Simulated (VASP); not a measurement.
Input of a VASP 6.6.1 run:

INCAR

```
SYSTEM = Cr
ALGO     = Normal         ! electronic algorithm
EDIFF    = 1E-6           ! SCF threshold, eV
ENCUT    = 520            ! plane-wave cutoff, eV
GGA      = PS             ! functional
ISIF     = 2              ! what is computed and relaxed
ISMEAR   = 0              ! smearing method
LASPH    = .TRUE.         ! aspherical terms in the spheres
LCHARG   = .TRUE.         ! write CHGCAR
LELF     = .TRUE.         ! ELF
LREAL    = .FALSE.        ! projectors in reciprocal space
LVHAR    = .TRUE.       
LWAVE    = .FALSE.        ! write WAVECAR
NBANDS   = 19             ! bands
NELM     = 80             ! most SCF steps
PREC     = Accurate       ! precision mode
SIGMA    = 0.1            ! smearing width, eV
```

KPOINTS

```
k-points
0
G
  18 18 10
  0 0 0
```

Contents of POSCAR:

```
Cr
1.0
    2.5268773559      0.0000000000      0.0000000000
   -1.2634386779      2.1883399824      0.0000000000
    0.0000000000      0.0000000000      4.5685364099
Cr
2
Direct
    0.3333333333      0.6666666667      0.2500000000
    0.6666666667      0.3333333333      0.7500000000
```

Potentials or basis: VASP PAW PBE potentials, release 64 (Cr_pv).

Command:

```console
$ cat potpaw_PBE.64/Cr_pv/POTCAR > POTCAR
$ mpirun -np 1 vasp_std > vasp.out
```

Task: What does it give for the pressure?

Result: -20.3 GPa.

Task: What does it give for the band gap on the k mesh?

Result: Zero (bands 12 and 13 overlap by 1.17 eV).

Stress tensor (GPa, compression positive):
```
-20.40   0.00   0.00
  0.00 -20.40   0.00
  0.00   0.00 -20.20
```

Caveat: the cell stands under tension; the PAW data sets were made with another functional, which shifts forces and pressure a little; the run has no spin polarisation. Spin polarisation is off, so any magnetic state and its effect on volume and gap are missing.

The PBEsol single point behind this (2 atoms in its input) took 96 s on one MPI rank of Intel Xeon 8259CL. The host was shared with other jobs, which can slow a run.
